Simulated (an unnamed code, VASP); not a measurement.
One calculation of Yb, two programs

INCAR

```
  PREC = Accurate
  ENCUT = 600
  EDIFF = 1E-6
  ISMEAR = -1
  SIGMA = 0.1
  LREAL = F
  LASPH = T
  NELM = 80
  ALGO = Normal
  ISIF = 3
  LWAVE = F
  LCHARG = F
  GGA = CA
  IBRION = 2
  NSW = 80
  EDIFFG = -0.01
```

Contents of KPOINTS:

```
regular mesh
0
Gamma
  10 10 10
```

The input POSCAR:

```
Yb
1.0
   -2.1771999128      2.1771999128      2.1771999128
    2.1771999128     -2.1771999128      2.1771999128
    2.1771999128      2.1771999128     -2.1771999128
Yb
1
Direct
    0.0000000000      0.0000000000      0.0000000000
```

Input for the unnamed code:

```yaml
crystal:
  lattice:
    - [-2.1771999128, 2.1771999128, 2.1771999128]
    - [2.1771999128, -2.1771999128, 2.1771999128]
    - [2.1771999128, 2.1771999128, -2.1771999128]
  atoms:
    - { symbol: Yb, position: [0.0, 0.0, 0.0] }
hamiltonian:
  xc: lda
  pseudopotentials:
    kind: paw
    paw:
      Yb: "pseudopotentials/Yb.paw"
basis:
  ecutwfc: 420
  fft_grid_basis: typed
kpoints:
  mp_grid: { grid: [10, 10, 10], shift: [0, 0, 0] }
magnetization:
  spin_polarized: false
scf:
  occupations: { method: fermi_dirac, width: 0.1 }
relax:
  max_steps: 60
  f_tol: 0.01
  cell: {}
```

Alike in both runs: task relaxation of cell and atoms; functional LDA; k mesh 10 × 10 × 10; occupations fermi-dirac, width 0.1 eV; no spin polarisation.

|  | VASP | unnamed code |
| --- | --- | --- |
| version | VASP 6.6.1 | unnamed code |
| potentials or method | VASP PAW PBE potentials, release 64 (Yb), cutoff 600 eV | plane waves (420 eV) with PAW, scalar-relativistic |
| valence electrons in the cell | 24 | 24 |

```tsv
	VASP	unnamed code	unnamed code less VASP
relaxed volume (Å³/atom)	29.37	29.27	-0.104
relaxed length of the cell vector where the two differ most in proportion (Å)	3.367	3.363	-0.0040
```

VASP's potentials were made for PBE, not for LDA, and the unnamed code warns of the same on its side. LDA's correlation is that of Perdew and Zunger in VASP and of Perdew and Wang (1992) in the unnamed code.

Spin-orbit coupling is off throughout. Noted on VASP's run: the volume moved by over 15 %.
